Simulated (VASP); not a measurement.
# Mg2ZnTeS2 (P3m1) in VASP: single point with PBE

Aim: the single point of Mg2ZnTeS2 with PBE.

Program: VASP 6.6.1. These are calculated values, not measurements. Logs are shortened: lines on timing, memory, paths and dates and some standing lists are left out, and cuts for length are marked.

## (1) The cell of the first run

Symmetry: P3m1, No. 156, trigonal system. The conventional cell has a = 4.139 Å, b = 4.139 Å, c = 10.248 Å, α = 90.00°, β = 90.00°, γ = 120.00°. Within 3.2 Å of Mg (site symmetry 3m) lie 1 S at 2.45 Å and 3 Te at 2.70 Å. Mg (site symmetry 3m) has 4 S at 2.46 to 2.50 Å within 3.3 Å. Zn (site symmetry 3m) has 3 S at 2.48 Å and 1 Te at 2.64 Å within 3.3 Å. Within 3.5 Å of Te (site symmetry 3m) lie 1 Zn at 2.64 Å and 3 Mg at 2.70 Å. S (site symmetry 3m) has 1 Mg at 2.46 Å and 3 Zn at 2.48 Å within 3.3 Å. Within 3.2 Å of S (site symmetry 3m) lie 4 Mg at 2.45 to 2.50 Å.

## (2) Single point, PBE

The input, INCAR:

```
SYSTEM = Mg2ZnTeS2
PREC     = Accurate       ! precision mode
ENCUT    = 600            ! plane-wave cutoff, eV
EDIFF    = 1E-6           ! SCF threshold, eV
ISMEAR   = 0              ! smearing method
SIGMA    = 0.15           ! smearing width, eV
LREAL    = .FALSE.        ! projectors in reciprocal space
LASPH    = .TRUE.         ! aspherical terms in the spheres
NELM     = 120            ! most SCF steps
ALGO     = Normal         ! electronic algorithm
ISIF     = 2              ! what is computed and relaxed
LWAVE    = .FALSE.        ! write WAVECAR
LCHARG   = .FALSE.        ! write CHGCAR
GGA      = PE             ! functional
NBANDS   = 26             ! bands
GGA_COMPAT= .FALSE.
```

The input, KPOINTS:

```
Automatic mesh
0
G
  4 4 2
  0 0 0
```

The input, POSCAR:

```
Mg2ZnTeS2
1.0
    4.1386973170      0.0000000000      0.0000000000
   -2.0693486585      3.5842170151      0.0000000000
    0.0000000000      0.0000000000     10.2483662315
Mg Zn Te S
2 1 1 2
Direct
    0.3333333333      0.6666666667      0.3584039671
    0.6666666667      0.3333333333      0.6707606267
    0.0000000000      0.0000000000     -0.0228918448
    0.0000000000      0.0000000000      0.2349417870
    0.6666666667      0.3333333333      0.9111948291
    0.3333333333      0.6666666667      0.5975906348
```

Potentials or basis: VASP PAW PBE potentials, release 64 (Mg, Zn, Te, S).

On the command line:

```
cat potpaw_PBE.64/Mg/POTCAR potpaw_PBE.64/Zn/POTCAR potpaw_PBE.64/Te/POTCAR potpaw_PBE.64/S/POTCAR > POTCAR
mpirun -np 1 vasp_std > vasp.out
```

OUTCAR:

```text
SYSTEM = Mg2ZnTeS2
   PREC = Accurate
   ENCUT = 600
   EDIFF = 1E-6
   ISMEAR = 0
   LREAL = .FALSE.
   LASPH = .TRUE.
   NELM = 120
   ISIF = 2
   GGA = PE

 ion  position               nearest neighbor table
   1  0.333  0.667  0.358-   6 2.45   4 2.70   4 2.70   4 2.70
   2  0.667  0.333  0.671-   5 2.46   6 2.50   6 2.50   6 2.50
   3  0.000  0.000  0.977-   5 2.48   5 2.48   5 2.48   4 2.64
   4  0.000  0.000  0.235-   3 2.64   1 2.70   1 2.70   1 2.70
   5  0.667  0.333  0.911-   2 2.46   3 2.48   3 2.48   3 2.48
   6  0.333  0.667  0.598-   1 2.45   2 2.50   2 2.50   2 2.50

  LATTYP: Found a hexagonal cell.
 ALAT       =     4.1386973170
 C/A-ratio  =     2.4762299454

  Lattice vectors:

 A1 = (   4.1386973170,   0.0000000000,   0.0000000000)
 A2 = (  -2.0693486585,   3.5842170151,   0.0000000000)
 A3 = (   0.0000000000,   0.0000000000,  10.2483662315)

Analysis of symmetry for initial positions (statically):
=====================================================================
 Subroutine PRICEL returns:
 Original cell was already a primitive cell.

 Routine SETGRP: Setting up the symmetry group for a
 hexagonal supercell.

 Subroutine GETGRP returns: Found  6 space group operations
 (whereof  6 operations were pure point group operations)
 out of a pool of 24 trial point group operations.

The static configuration has the point symmetry C_3v.

Analysis of symmetry for dynamics (positions and initial velocities):
=====================================================================
 Subroutine PRICEL returns:
 Original cell was already a primitive cell.

 Routine SETGRP: Setting up the symmetry group for a
 hexagonal supercell.

 Subroutine GETGRP returns: Found  6 space group operations
 (whereof  6 operations were pure point group operations)
 out of a pool of 24 trial point group operations.

The dynamic configuration has the point symmetry C_3v.

 Subroutine INISYM returns: Found  6 space group operations
 (whereof  6 operations are pure point group operations),
 and found     1 'primitive' translations

----------------------------------------------------------------------------------------

                                     Primitive cell

  volume of cell :     152.0242

  direct lattice vectors                    reciprocal lattice vectors
     4.138697317  0.000000000  0.000000000     0.241621922  0.139500482  0.000000000
    -2.069348659  3.584217015  0.000000000     0.000000000  0.279000963  0.000000000
     0.000000000  0.000000000 10.248366232     0.000000000  0.000000000  0.097576529

  length of vectors
     4.138697317  4.138697317 10.248366232     0.279000963  0.279000963  0.097576529

  position of ions in fractional coordinates (direct lattice)
     0.333333333  0.666666667  0.358403967
     0.666666667  0.333333333  0.670760627
     0.000000000  0.000000000  0.977108155
     0.000000000  0.000000000  0.234941787
     0.666666667  0.333333333  0.911194829
     0.333333333  0.666666667  0.597590635

  ion indices of the primitive-cell ions
   primitive index   ion index
                 1           1
                 2           2
                 3           3
                 4           4
                 5           5
                 6           6

----------------------------------------------------------------------------------------

 KPOINTS: Automatic mesh

Automatic generation of k-mesh.
 Grid dimensions read from file:
 generate k-points for:    4    4    2

 Generating k-lattice:

  Cartesian coordinates                     Fractional coordinates (reciprocal lattice)
     0.060405480  0.034875120  0.000000000     0.250000000  0.000000000  0.000000000
     0.000000000  0.069750241  0.000000000     0.000000000  0.250000000  0.000000000
     0.000000000  0.000000000  0.048788264     0.000000000  0.000000000  0.500000000

  Length of vectors
     0.069750241  0.069750241  0.048788264

  Shift w.r.t. Gamma in fractional coordinates (k-lattice)
     0.000000000  0.000000000  0.000000000

 Subroutine IBZKPT returns following result:
 ===========================================

 Found      8 irreducible k-points:

 Following reciprocal coordinates:
            Coordinates               Weight
  0.000000  0.000000  0.000000      1.000000
  0.250000  0.000000  0.000000      6.000000
  0.500000  0.000000  0.000000      3.000000
  0.250000  0.250000  0.000000      6.000000
  0.000000  0.000000  0.500000      1.000000
  0.250000  0.000000  0.500000      6.000000
  0.500000  0.000000  0.500000      3.000000
  0.250000  0.250000  0.500000      6.000000
   k-points           NKPTS =      8   k-points in BZ     NKDIM =      8   number of bands    NBANDS=     26
   number of dos      NEDOS =    301   number of ions     NIONS =      6
   total plane-waves  NPLWV = 108864
   dimension x,y,z NGX =    36 NGY =   36 NGZ =   84
   dimension x,y,z NGXF=    72 NGYF=   72 NGZF=  168
   ions per type =               2   1   1   2
   NGX,Y,Z   is equivalent  to a cutoff of  14.46, 14.46, 13.63 a.u.
   NGXF,Y,Z  is equivalent  to a cutoff of  28.92, 28.92, 27.25 a.u.
 SYSTEM =  Mg2ZnTeS2
   PREC   = accura    normal or accurate (medium, high low for compatibility)
   ISTART =      0    job   : 0-new  1-cont  2-samecut
   ICHARG =      2    charge: 1-file 2-atom 10-const
   ISPIN  =      1    spin polarized calculation?
   LNONCOLLINEAR =      F non collinear calculations
   LSORBIT =      F    spin-orbit coupling
   LASPH  =      T    aspherical Exc in radial PAW
   ENCUT  =  600.0 eV  44.10 Ry    6.64 a.u.   8.27  8.27 20.47*2*pi/ulx,y,z
   NELM   =    120;   NELMIN=  2; NELMDL= -5     # of ELM steps
   EDIFF  = 0.1E-05   stopping-criterion for ELM
   LREAL  =      F    real-space projection
   EDIFFG = 0.1E-04   stopping-criterion for IOM
   NSW    =      0    number of steps for IOM
   IBRION =     -1    ionic relax: 0-MD 1-quasi-New 2-CG
   NFREE  =      0    steps in history (QN), initial steepest desc. (CG)
   ISIF   =      2    stress and relaxation
   ISYM   =      2    0-nonsym 1-usesym 2-fastsym
   POTIM  = 0.5000    time-step for ionic-motion
   TEBEG  =    0.0;   TEEND  =   0.0 temperature during run
   PSTRESS=    0.0 pullay stress
   NELECT =      34.0000    total number of electrons
   NUPDOWN=      -1.0000    fix difference up-down
   EMIN   =  10.00;   EMAX   =-10.00  energy-range for DOS
   EFERMI =   0.00;   METHOD = LEGACY
   ISMEAR =     0;   SIGMA  =   0.15  broadening in eV -4-tet -1-fermi 0-gaus
   EFERMI_NEDOS =   21; number of points for ismear=-14 and -15
   IALGO  =     38    algorithm
   IMIX   =      4    mixing-type and parameters
     AMIX     =   0.40;   BMIX     =  1.00
     AMIX_MAG =   1.60;   BMIX_MAG =  1.00
  volume/ion in A,a.u.               =      25.34       170.98
  Fermi-wavevector in a.u.,A,eV,Ry     =   0.993719  1.877857 13.435447  0.987477
  Thomas-Fermi vector in A             =   2.125620
   LORBIT       =      0    0 simple, 1 ext, 2 COOP (PROOUT), +10 PAW based schemes
   GGA     = PE    functional components
   LHFCALC =     F    Hartree Fock is set to
   AEXX    =    0.0000 exact exchange contribution
   IVDW    =     0    specifies the selected vdW correction
   LEPSILON=     F    determine dielectric tensor
   LRPA    =     F    only Hartree local field effects (RPA)
 non-spin polarized calculation
 Gauss-broadening in eV      SIGMA  =   0.15
  energy-cutoff  :      600.00
  volume of cell :      152.02
 maximum number of plane-waves:      5094
 NGX is ok and might be reduce to    36

 number of electron      34.0000001 magnetization

 Free energy of the ion-electron system (eV)
  ---------------------------------------------------
  ext. energy  EPLUGINS =         0.00000000
  ---------------------------------------------------
  free energy    TOTEN  =       -21.19957492 eV

  energy without entropy =      -21.19854435  energy(sigma->0) =      -21.19905964

 E-fermi :   3.1145     XC(G=0):  -8.5039

 val. band max:        2.8607717610   @ k =   0.0000   0.0000   0.0000
 cond. band min:       3.3123473762   @ k =   0.0000   0.0000   0.0000
 fundamental gap:      0.4515756152
 Fermi energy:         3.1145084118

 k-point     1 :       0.0000    0.0000    0.0000
  band No.  band energies     occupation
      1     -10.2220      2.00000
      2      -9.8686      2.00000
      3      -8.0652      2.00000
      4      -4.2393      2.00000
      5      -4.2393      2.00000
      6      -4.1184      2.00000
[... 18 lines left out ...]
     25       8.4922      0.00000
     26       8.8827      0.00000

 k-point     2 :       0.2500    0.0000    0.0000
  band No.  band energies     occupation
      1      -9.9924      2.00000
      2      -9.7188      2.00000
      3      -7.7424      2.00000
      4      -4.2006      2.00000
      5      -4.1811      2.00000
      6      -4.0687      2.00000
[... 18 lines left out ...]
     25       8.7657      0.00000
     26       8.8790      0.00000

 k-point     3 :       0.5000    0.0000    0.0000
  band No.  band energies     occupation
      1      -9.7049      2.00000
      2      -9.5889      2.00000
      3      -7.3493      2.00000
      4      -4.1416      2.00000
      5      -4.1318      2.00000
      6      -4.0301      2.00000
[... 18 lines left out ...]
     25       9.0589      0.00000
     26       9.1766      0.00000

 k-point     4 :       0.2500    0.2500    0.0000
  band No.  band energies     occupation
      1      -9.7139      2.00000
      2      -9.5839      2.00000
      3      -7.3564      2.00000
      4      -4.1464      2.00000
      5      -4.1048      2.00000
      6      -4.0449      2.00000
[... 18 lines left out ...]
     25       9.0492      0.00000
     26       9.5051      0.00000

 k-point     5 :       0.0000    0.0000    0.5000
  band No.  band energies     occupation
      1     -10.2085      2.00000
      2      -9.8887      2.00000
      3      -8.0532      2.00000
      4      -4.2393      2.00000
      5      -4.2393      2.00000
      6      -4.1006      2.00000
[... 18 lines left out ...]
     25       8.4952      0.00000
     26       8.7274      0.00000

 k-point     6 :       0.2500    0.0000    0.5000
  band No.  band energies     occupation
      1      -9.9840      2.00000
      2      -9.7300      2.00000
      3      -7.7376      2.00000
      4      -4.2010      2.00000
      5      -4.1811      2.00000
      6      -4.0615      2.00000
[... 18 lines left out ...]
     25       8.6571      0.00000
     26       9.4026      0.00000

 k-point     7 :       0.5000    0.0000    0.5000
  band No.  band energies     occupation
      1      -9.7055      2.00000
      2      -9.5881      2.00000
      3      -7.3504      2.00000
      4      -4.1433      2.00000
      5      -4.1318      2.00000
      6      -4.0288      2.00000
[... 18 lines left out ...]
     25       9.4546      0.00000
     26       9.9212      0.00000

 k-point     8 :       0.2500    0.2500    0.5000
  band No.  band energies     occupation
      1      -9.7119      2.00000
      2      -9.5861      2.00000
      3      -7.3563      2.00000
      4      -4.1455      2.00000
      5      -4.1060      2.00000
      6      -4.0449      2.00000
[... 18 lines left out ...]
     25       8.6922      0.00000
     26       9.2192      0.00000

------------------------ aborting loop because EDIFF is reached ----------------------------------------

  FORCE on cell =-STRESS in cart. coord.  units (eV):
  Direction    XX          YY          ZZ          XY          YZ          ZX
  --------------------------------------------------------------------------------------
  -------------------------------------------------------------------------------------
  Total        0.1024472      0.1024472      0.0872069      0.0000000      0.0000000      0.0000000
  in kB        1.0796877      1.0796877      0.9190708      0.0000000      0.0000000      0.0000000
  external PRESSURE =       1.0261487 kB  Pullay stress =       0.0000000 kB

 VOLUME and BASIS-vectors are now :
 -----------------------------------------------------------------------------
  energy-cutoff  :      600.00
  volume of cell :      152.02
      direct lattice vectors                 reciprocal lattice vectors
     4.138697317  0.000000000  0.000000000     0.241621922  0.139500482  0.000000000
    -2.069348659  3.584217015  0.000000000     0.000000000  0.279000963  0.000000000
     0.000000000  0.000000000 10.248366232     0.000000000  0.000000000  0.097576529

 POSITION                                       TOTAL-FORCE (eV/Angst)
 -----------------------------------------------------------------------------------
     -0.00000      2.38948      3.67306        -0.000000      0.000000     -0.053963
      2.06935      1.19474      6.87420         0.000000      0.000000      0.059456
      0.00000      0.00000     10.01376        -0.000000     -0.000000     -0.025015
      0.00000      0.00000      2.40777         0.000000      0.000000      0.086726
      2.06935      1.19474      9.33826         0.000000     -0.000000     -0.042893
     -0.00000      2.38948      6.12433        -0.000000      0.000000     -0.024310
 -----------------------------------------------------------------------------------
    total drift:                                0.000000      0.000000      0.001992

  FREE ENERGIE OF THE ION-ELECTRON SYSTEM (eV)
  ---------------------------------------------------
  free  energy   TOTEN  =       -21.1995749206 eV

  energy  without entropy=      -21.1985443539  energy(sigma->0) =      -21.19905964
```

It took 69 s on 1 thread of Intel Xeon 8481C, shared host; peak memory 0.34 GiB.

What came out:

```yaml
Free_energy: -21.1996 eV
Pressure: 0.1 GPa
Largest_force: 0.087 eV/Å
Band_gap_on_the_k_mesh: 0.45 eV
```

Forces in eV/Å, atoms in the order of the input:
```
Mg   0.000  0.000 -0.054
Mg   0.000  0.000  0.059
Zn   0.000  0.000 -0.025
Te   0.000  0.000  0.087
S    0.000  0.000 -0.043
S    0.000  0.000 -0.024
```

Levels at points of the mesh, in eV from the valence-band top:
```tsv
k point	band 15	band 16	band 17	band 18	band 19	band 20
(0.00, 0.00, 0.00)	-1.37	0.00	0.00	0.45	2.25	4.03
(0.50, 0.00, 0.00)	-2.52	-2.05	-0.89	1.97	2.46	3.41
(0.00, 0.00, 0.50)	-1.77	-0.01	-0.01	1.01	2.18	3.93
(0.50, 0.00, 0.50)	-2.56	-1.68	-0.87	2.05	2.49	3.04
```

Caveat: the k points lie up to 0.44 Å⁻¹ apart; semilocal functionals underestimate gaps, and a narrow one can read as zero; spin-orbit coupling is left out, which moves the levels of the heavy elements.
